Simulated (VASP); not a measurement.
# Al3GaN4 (P4/mmm) in VASP: notebook, part 2 of 2

VASP 6.6.1.

## 4. Single point, PBE

INCAR

```
SYSTEM = Al3GaN4
PREC = Accurate
ENCUT = 520
EDIFF = 1E-6
ISMEAR = 0
SIGMA = 0.02
LREAL = .FALSE.
LASPH = .TRUE.
NELM = 100
ALGO = Normal
ISIF = 2
LWAVE = .FALSE.
LCHARG = .FALSE.
GGA = PE
NBANDS = 31
```

KPOINTS

```
regular mesh
0
G
  10 10 4
  0 0 0
```

POSCAR

```
Al3GaN4
1.0
    2.9142841171      0.0000000000      0.0000000000
    0.0000000000      2.9142841171      0.0000000000
    0.0000000000      0.0000000000      8.2607562098
Al Ga N
3 1 4
Direct
    0.0000000000      0.0000000000      0.2541629449
    0.5000000000      0.5000000000      0.5000000000
    0.0000000000      0.0000000000      0.7458370551
    0.5000000000      0.5000000000      0.0000000000
    0.0000000000      0.0000000000      0.0000000000
    0.5000000000      0.5000000000      0.2561048138
    0.0000000000      0.0000000000      0.5000000000
    0.5000000000      0.5000000000      0.7438951862
```

Command:

```sh
cat potpaw_PBE.64/Al/POTCAR potpaw_PBE.64/Ga_d/POTCAR potpaw_PBE.64/N/POTCAR > POTCAR
mpirun -np 1 vasp_std > vasp.out
```

It took 72 s on 1 thread of Intel Xeon Platinum 8559C (Emerald Rapids), shared host; peak memory 0.25 GiB.

It converged, with:

* Free energy: -54.6372 eV
* Pressure: 0.1 GPa
* Largest force: 0.027 eV/Å
* Band gap on the k mesh: 2.32 eV, indirect (least direct gap 2.88 eV)

Forces on the atoms (eV/Å):
```
Al   0.000  0.000  0.004
Al   0.000  0.000  0.000
Al   0.000  0.000 -0.004
Ga   0.000  0.000  0.000
N    0.000  0.000  0.000
N    0.000  0.000  0.027
N    0.000  0.000  0.000
N    0.000  0.000 -0.027
```

Levels at points of the mesh, in eV from the valence-band top:
```
           k point  band 17  band 18  band 19  band 20  band 21  band 22  band 23  band 24  band 25  band 26
(0.00, 0.00, 0.00)    -1.46    -1.46    -0.05    -0.04    -0.04     2.85     4.64     5.76     6.76     7.00
(0.50, 0.00, 0.00)    -0.96    -0.95    -0.92    -0.46     0.00     5.59     5.67     7.72     7.77     8.89
(0.50, 0.50, 0.00)    -3.77    -2.75    -2.72    -2.72    -2.66     2.32     4.04     6.02     6.02     7.20
(0.00, 0.00, 0.50)    -1.39    -0.74    -0.74    -0.36    -0.36     3.32     5.07     5.86     5.89     6.34
(0.50, 0.00, 0.50)    -1.68    -1.01    -0.95    -0.95     0.00     6.44     6.74     6.97     7.09     8.48
(0.50, 0.50, 0.50)    -3.45    -3.45    -3.37    -3.30    -3.23     3.18     5.41     5.55     5.79     7.23
```

A k mesh can miss the band edges.

## 5. Relaxation of cell and atoms, PBE

This run uses another cell than the first one, of 13.32 Å³/atom, 1.519 times its volume.

INCAR

```
PREC     = Accurate       # precision mode
ENCUT    = 600            # plane-wave cutoff, eV
EDIFF    = 1E-6           # SCF threshold, eV
ISMEAR   = 0              # smearing method
SIGMA    = 0.1            # smearing width, eV
LREAL    = F              # projectors in reciprocal space
LASPH    = T              # aspherical terms in the spheres
NELM     = 80             # most SCF steps
ALGO     = Normal         # electronic algorithm
ISIF     = 3              # what is computed and relaxed
LWAVE    = F              # write WAVECAR
LCHARG   = F              # write CHGCAR
GGA      = PE             # functional
IBRION   = 2              # ionic algorithm
NSW      = 90             # ionic steps
EDIFFG   = -0.04          # ionic threshold
```

KPOINTS

```
regular mesh
0
Gamma
  6 6 2
```

POSCAR

```
Al3GaN4
1.0
    3.3522266300      0.0000000000      0.0000000000
    0.0000000000      3.3522266300      0.0000000000
    0.0000000000      0.0000000000      9.4815287300
Al Ga N
3 1 4
Direct
    0.0000000000      0.0000000000      0.2500000000
    0.5000000000      0.5000000000      0.5000000000
    0.0000000000      0.0000000000      0.7500000000
    0.5000000000      0.5000000000      0.0000000000
    0.0000000000      0.0000000000      0.0000000000
    0.5000000000      0.5000000000      0.2500000000
    0.0000000000      0.0000000000      0.5000000000
    0.5000000000      0.5000000000      0.7500000000
```

Command:

```sh
cat potpaw_PBE.64/Al/POTCAR potpaw_PBE.64/Ga_d/POTCAR potpaw_PBE.64/N/POTCAR > POTCAR
mpirun -np 1 vasp_std > vasp.out
```

Wall time 4.9 min (1 thread of Intel Xeon Platinum 8559C (Emerald Rapids), shared host); peak memory 0.28 GiB.

Results (log left out):

| Item | Value |
| --- | --- |
| Free energy | -54.6840 eV |
| Relaxed volume | 8.78 Å³/atom |
| Relaxed cell | a = 2.916 Å, b = 2.916 Å, c = 8.256 Å, α = 90.00°, β = 90.00°, γ = 90.00° |
| Space group after relaxing (to 0.05 Å) | P4/mmm (No. 123) |
| Energy gained by relaxing | 853.1 meV/atom |
| Ionic steps | 9 |
| Pressure after relaxing | -0.2 GPa |
| Largest force after relaxing | 0.035 eV/Å |
| Band gap on the k mesh | 2.31 eV, indirect (least direct gap 2.87 eV) |

Forces on the atoms (eV/Å):
```
Al   0.000  0.000 -0.033
Al   0.000  0.000  0.000
Al   0.000  0.000  0.033
Ga   0.000  0.000  0.000
N    0.000  0.000  0.000
N    0.000  0.000  0.035
N    0.000  0.000  0.000
N    0.000  0.000 -0.035
```

Stress tensor (GPa, compression positive):
```
-0.27  0.00  0.00
 0.00 -0.27  0.00
 0.00  0.00 -0.06
```

Step by step:
```
step  energy change (eV)  largest force (eV/Å)  pressure (GPa)  volume (Å³)
   1              0.0000                0.4262          -40.48       106.55
   2             -6.0539                0.5540           34.86        62.63
   3             -6.7967                0.5153            0.02        70.17
   4             -6.7927                0.5183            2.28        69.54
   5             -6.8132                0.2995           -2.01        70.75
   6             -6.8135                0.2931           -1.53        70.61
   7             -6.8240                0.1130           -0.19        70.22
   8             -6.8247                0.0569            0.27        70.10
   9             -6.8249                0.0348           -0.20        70.22
```

Final structure:
```
CELL_PARAMETERS angstrom
2.91647 0.00000 0.00000
0.00000 2.91647 0.00000
0.00000 0.00000 8.25556
ATOMIC_POSITIONS crystal
Al 0.00000 0.00000 0.25441
Al 0.50000 0.50000 0.50000
Al 0.00000 0.00000 0.74559
Ga 0.50000 0.50000 0.00000
N 0.00000 0.00000 0.00000
N 0.50000 0.50000 0.25618
N 0.00000 0.00000 0.50000
N 0.50000 0.50000 0.74382
```

Levels at points of the mesh, in eV from the valence-band top:
```csv
k point,band 17,band 18,band 19,band 20,band 21,band 22,band 23,band 24,band 25,band 26
"(0.00, 0.00, 0.00)",-1.48,-1.48,-0.06,-0.04,-0.04,2.83,4.63,5.73,6.74,6.98
"(0.50, 0.00, 0.00)",-0.98,-0.97,-0.93,-0.47,0.00,5.58,5.66,7.69,7.75,8.87
"(0.50, 0.50, 0.00)",-3.78,-2.77,-2.71,-2.71,-2.67,2.31,4.03,6.01,6.01,7.19
"(0.00, 0.00, 0.50)",-1.40,-0.74,-0.74,-0.37,-0.37,3.30,5.05,5.84,5.87,6.32
"(0.50, 0.00, 0.50)",-1.68,-1.02,-0.98,-0.96,0.00,6.43,6.73,6.95,7.06,8.47
"(0.50, 0.50, 0.50)",-3.45,-3.45,-3.39,-3.33,-3.23,3.18,5.40,5.55,5.78,7.22
```

Caveat: the volume moved by over 15 % at a fixed basis, so the end points are rough. A k mesh can miss the band edges.

## 6. Single point, PBE, collinear spin, ferromagnetic start

This run uses another cell than the first one, of 13.32 Å³/atom, 1.519 times its volume.

INCAR

```
PREC = Accurate
ENCUT = 520
EDIFF = 1E-6
ISMEAR = 0
SIGMA = 0.1
LREAL = False
LASPH = True
NELM = 150
ALGO = Normal
ISIF = 2
LWAVE = False
LCHARG = True
ISPIN = 2
MAGMOM = 0 0 0 0 1 1 1 1
LORBIT = 11
GGA = PE
LELF = True
LVHAR = True
NBANDS = 35
```

KPOINTS

```
Automatic mesh
0
Gamma
  6 6 2
```

POSCAR is that of step 5.

Potentials or basis: VASP PAW PBE potentials, release 64 (Al, Ga_d, N).

Command:

```sh
cat potpaw_PBE.64/Al/POTCAR potpaw_PBE.64/Ga_d/POTCAR potpaw_PBE.64/N/POTCAR > POTCAR
mpirun -np 1 vasp_std > vasp.out
```

Wall time 1.9 min (1 thread of Intel Xeon Platinum 8559C (Emerald Rapids), shared host); peak memory 0.32 GiB.

The run converged. Its results:

```yaml
Free_energy: -47.8527 eV
Pressure: -40.4 GPa
Largest_force: 0.427 eV/Å
Band_gap_on_the_k_mesh: zero (filled and empty bands overlap)
Net_moment: 0.00 μB per cell
Valence_electrons_inside_the_program's_atomic_spheres: Al 0.54, 0.55; Ga 11.26; N 3.52, 3.53, 3.54
```

Forces in eV/Å, atoms in the order of the input:
```
Al   0.000  0.000 -0.012
Al   0.000  0.000  0.000
Al   0.000  0.000  0.012
Ga   0.000  0.000  0.000
N    0.000  0.000  0.000
N    0.000  0.000  0.427
N    0.000  0.000  0.000
N    0.000  0.000 -0.427
```

Stress tensor (GPa, compression positive):
```
-40.40   0.00   0.00
  0.00 -40.40   0.00
  0.00   0.00 -40.27
```

Levels at points of the mesh, in eV from the Fermi level:
Spin up:
```csv
k point,band 19,band 20,band 21,band 22,band 23,band 24
"(0.00, 0.00, 0.00)",-0.33,-0.12,-0.12,-0.12,0.53,2.91
"(0.50, 0.00, 0.00)",-0.52,-0.29,-0.11,3.47,3.47,4.51
"(0.50, 0.50, 0.00)",-1.85,-1.85,-1.84,-0.17,0.80,3.52
"(0.00, 0.00, 0.50)",-0.44,-0.39,-0.39,0.78,1.66,2.10
"(0.50, 0.00, 0.50)",-0.56,-0.55,-0.11,4.23,4.27,4.32
"(0.50, 0.50, 0.50)",-2.49,-2.43,-2.43,1.10,2.22,2.23
```
Spin down:
```csv
k point,band 19,band 20,band 21,band 22,band 23,band 24
"(0.00, 0.00, 0.00)",-0.32,-0.12,-0.12,-0.12,0.53,2.91
"(0.50, 0.00, 0.00)",-0.52,-0.29,-0.11,3.47,3.47,4.51
"(0.50, 0.50, 0.00)",-1.85,-1.85,-1.84,-0.17,0.80,3.52
"(0.00, 0.00, 0.50)",-0.44,-0.39,-0.39,0.78,1.66,2.10
"(0.50, 0.00, 0.50)",-0.56,-0.55,-0.11,4.23,4.28,4.32
"(0.50, 0.50, 0.50)",-2.49,-2.43,-2.43,1.10,2.22,2.23
```

## 7. Overview

```csv
task,spin,cell,k mesh,cutoff (eV),smearing,gap on the mesh (eV),pressure (GPa),largest force (eV/Å)
single point,off,"a = 2.915, b = 2.915, c = 8.259 Å, 8 atoms",6 × 6 × 2,520,gaussian 0.1 eV,2.32,0.0,0.02
single point,off,"a = 3.352, b = 3.352, c = 9.482 Å, 8 atoms",6 × 6 × 2,520,gaussian 0.1 eV,none,-40.4,0.43
single point,off,"a = 2.914, b = 2.914, c = 8.261 Å, 8 atoms",10 × 10 × 4,520,gaussian 0.02 eV,2.32,0.1,0.03
relaxation of cell and atoms,off,"relaxed from a = 3.352, b = 3.352, c = 9.482 Å, 8 atoms",6 × 6 × 2,600,gaussian 0.1 eV,2.31,-0.2,0.03
single point,"collinear, ferromagnetic start","a = 3.352, b = 3.352, c = 9.482 Å, 8 atoms",6 × 6 × 2,520,gaussian 0.1 eV,none,-40.4,0.43
```

Alike in all rows: level PBE; potentials or basis VASP PAW PBE potentials, release 64 (Al, Ga_d, N).

Caveats: the volume moved by over 15 % at a fixed basis, so the end points are rough (some runs).

Absolute energies hang on the potentials; compare differences alone.
